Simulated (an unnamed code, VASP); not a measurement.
Li: VASP beside the unnamed code

```xyz
17
Lattice="6.9800 0.0000 0.0000 0.0000 6.9800 0.0000 0.0000 0.0000 6.9800" Properties=species:S:1:pos:R:3 pbc="T T T"
Li    0.0005   -0.1865    0.2606
Li    3.4941    0.0357    0.1681
Li   -0.3823    3.6783   -0.3642
Li   -0.0895   -0.0777    3.4921
Li    1.6446    1.7283    1.7845
Li    3.5434    3.3921   -0.0986
Li    3.8701    0.7380    3.7683
Li    5.3958    1.9336    1.7148
Li   -0.0357    3.5530    3.6605
Li    1.3395    4.4291    1.2908
Li    1.6050    1.6868    5.3929
Li    3.4207    3.4766    3.6576
Li    5.1157    5.1751    1.8378
Li    5.5024    1.5725    5.5438
Li    1.7707    5.3855    5.3736
Li    4.9801    5.4413    5.1553
Li    2.4541    6.0333    2.7089
```

Alike in both runs: functional PBE; k mesh 3 × 3 × 3; occupations gaussian, width 0.1 eV; no spin polarisation.

The unnamed code relaxed the structure, and its values are those at the end. VASP's run is a single point on that final structure, the one shown.

```csv
,VASP,unnamed code
version,VASP 6.6.1,unnamed code
potentials or method,"VASP PAW PBE potentials, release 64 (Li_sv)","scalar-relativistic, plane waves, PAW"
plane-wave cutoff (eV),520,420
valence electrons in the cell,51,51
```

|  | VASP | unnamed code | unnamed code less VASP |
| --- | --- | --- | --- |
| rms of the force components (eV/Å) | 0.005 | 0.005 | -0.0004 |

Noted on VASP's run: the cutoff is under 1.25 times that of the potentials, so the pressure is a little rough.

How long it took:

- unnamed code: 28 s of wall time on 2 threads of an Intel Xeon 6975P-C (Granite Rapids), started by `dft run input.yaml --threads 2 --pin off --max-ram 5120MiB --backend cpu --events-out ev --progress --plain --runs-dir out`.

Each time is that of a single run on a host shared with other jobs, which can slow it. The unnamed code's time covers its whole relaxation, of 12 steps. The unnamed code was a development build. These times show the scale of the cost.
